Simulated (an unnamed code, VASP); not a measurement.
Na: VASP beside the unnamed code

```xyz
1
Lattice="-2.1810 2.1175 2.1175 2.1175 -2.1810 2.1175 2.1175 2.1175 -2.1810" Properties=species:S:1:pos:R:3 pbc="T T T"
Na    0.0000    0.0000    0.0000
```

Change from the starting cell: equal xy, yz and zx shear strains of -3 %.

Alike in both runs: task single point; functional PBE; k mesh 12 × 12 × 12; occupations fermi-dirac, width 0.05 eV; no spin polarisation.

```csv
,VASP,unnamed code
version,VASP 6.6.1,unnamed code
potentials or method,"VASP PAW PBE potentials, release 64 (Na_pv), cutoff 520 eV","all-electron LAPW, scalar-relativistic"
```

```csv
,VASP,unnamed code,unnamed code less VASP
pressure (GPa),-0.2,-0.2,+0.01
"traceless stress, the component that is largest in VASP (GPa)",0.15,0.15,-0.002
```

The unnamed code ran all-electron here, and VASP with PAW potentials.

Run times:

|  | VASP | unnamed code |
| --- | --- | --- |
| wall time | not given | 5.1 s |
| run on | 1 core | 1 thread |
| processor | Intel Xeon Platinum 8488C (Sapphire Rapids) | AMD EPYC 7B13 (Zen 3) |
| launch command | `mpirun -np 1 vasp_std > vasp.out` | `dft run input.yaml --threads 1 --pin off --max-ram 3072MiB --backend cpu --events-out ev --progress --plain --runs-dir out` |

Each run was timed once on a shared host, so it is rough. A run may also have computed things that aren't shown. The unnamed code was a development build.
